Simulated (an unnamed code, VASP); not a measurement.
## One calculation of BaO, two programs

INCAR

```
ALGO = Normal
EDIFF = 1E-6
ENCUT = 600
GGA = PS
GGA_COMPAT = False
ISIF = 2
ISMEAR = 0
LASPH = True
LCHARG = False
LREAL = False
LWAVE = False
NBANDS = 15
NELM = 120
PREC = Accurate
SIGMA = 0.01
```

KPOINTS

```
k-points
0
Gamma
  8 8 8
```

The input POSCAR:

```
BaO
1.0
    0.0000000000      2.7589120857      2.7589120857
    2.7589120857      0.0000000000      2.7589120857
    2.7589120857      2.7589120857      0.0000000000
Ba O
1 1
Direct
    0.0000000000      0.0000000000      0.0000000000
    0.5000000000      0.5000000000      0.5000000000
```

Input for the unnamed code:

```yaml
crystal:
  lattice:
    - [0.0, 2.75891208569, 2.75891208569]
    - [2.75891208569, 0.0, 2.75891208569]
    - [2.75891208569, 2.75891208569, 0.0]
  atoms:
    - { symbol: Ba, position: [0.0, 0.0, 0.0] }
    - { symbol: O, position: [0.5, 0.5, 0.5] }
kpoints:
  mp_grid: { grid: [8, 8, 8] }
scf:
  occupations: { method: fixed }
  convergence: { dr2_threshold: 1.0e-10 }
hamiltonian:
  xc: pbesol
  pseudopotentials: { kind: paw }
output:
  forces: true
  stress: true
  eigenstates:
    kpoints:
      - [0.0, 0.0, 0.0]
      - [0.0, -0.5, -0.5]
      - [-0.5, 0.0, -0.5]
      - [-0.5, -0.5, 0.0]
      - [-0.5, 0.0, 0.0]
      - [0.0, -0.5, 0.0]
      - [0.0, 0.0, -0.5]
      - [-0.5, -0.5, -0.5]
  eigenvalues: true
```

Alike in both runs: task single point; functional PBEsol; k mesh 8 × 8 × 8; no spin polarisation.

|  | VASP | unnamed code |
| --- | --- | --- |
| version | VASP 6.6.1 | unnamed code |
| potentials or method | VASP PAW PBE potentials, release 64 (Ba_sv, O) | PAW with the unnamed code's default frozen-core files, scalar-relativistic |
| plane-wave cutoff (eV) | 600 | 420 |
| occupations | gaussian, width 0.01 eV | fixed |
| valence electrons in the cell | 16 | 16 |

The unnamed code gave:

- gap on the k mesh at the Fermi level (eV): 1.90
- pressure (GPa): -1.1

Problem. Which values does VASP return?

Solution. gap on the k mesh at the Fermi level (eV): 1.83; pressure (GPa): 0.6.

VASP's potentials were made for PBE, not for PBEsol.

Spin-orbit coupling is off throughout.

Time and hardware:

|  | unnamed code | VASP |
| --- | --- | --- |
| wall time | 1.6 s | not given |
| run on | 1 thread | 1 core |
| processor | Arm Neoverse V2 | Intel Xeon 6975P-C |
| launch command | `dft run input.yaml --threads 1 --pin off --max-ram 3072MiB --backend cpu --events-out ev --progress --plain --runs-dir out` | `mpirun -np 1 vasp_std > vasp.out` |

Each time is that of a single run on a shared host, so it is rough. A run may also have computed things that aren't shown. The unnamed code was a development build.
